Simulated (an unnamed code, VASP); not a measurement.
## ReS: VASP beside the unnamed code

```
Re S
1.0
     0.00000    2.45159    2.45159
     2.45159    0.00000    2.45159
     2.45159    2.45159    0.00000
Re S
1 1
Direct
  0.00000 0.00000 0.00000
  0.50000 0.50000 0.50000
```

Alike in both runs: functional r2SCAN; k mesh 14 × 14 × 14; occupations gaussian, width 0.1 eV; no spin polarisation.

The unnamed code relaxed the structure, and its values are those at the end. VASP's run is a single point on that final structure, the one shown.

|  | VASP | unnamed code |
| --- | --- | --- |
| version | VASP 6.6.1 | unnamed code |
| potentials or method | VASP PAW PBE potentials, release 64 (Re, S) | scalar-relativistic, plane waves, PAW |
| plane-wave cutoff (eV) | 520 | 500 |
| valence electrons in the cell | 13 | 21 |

|  | VASP | unnamed code | unnamed code less VASP |
| --- | --- | --- | --- |
| gap on the k mesh at the Fermi level (eV) | none | none | - |
| pressure (GPa) | 1.6 | 0.0 | -1.61 |

VASP's potentials were made for PBE, not for r2SCAN. A gap of «none» marks a metal or a gap that the smearing closes. With one functional, cell and mesh, what is left measures potentials, basis and numerics. VASP's potentials hold 13 valence electrons a cell and the unnamed code's 21, so a difference there can come from the potentials and not from the codes.

Neither program's run includes spin-orbit coupling.

Cost of the runs:

|  | VASP | unnamed code |
| --- | --- | --- |
| wall time | not given | 24 s |
| run on | 1 core | 1 thread |
| processor | Intel Xeon 8259CL | virtual AMD Turin (Zen 5) |
| launch command | `mpirun -np 1 vasp_std > vasp.out` | `dft run input.yaml --threads 1 --pin off --max-ram 2560MiB --backend cpu --events-out ev --progress --plain --runs-dir out` |

Each time is that of a single run on a shared host, so it is rough. The unnamed code's time covers its whole relaxation, of 5 steps. The unnamed code was a development build. These times show the scale of the cost.
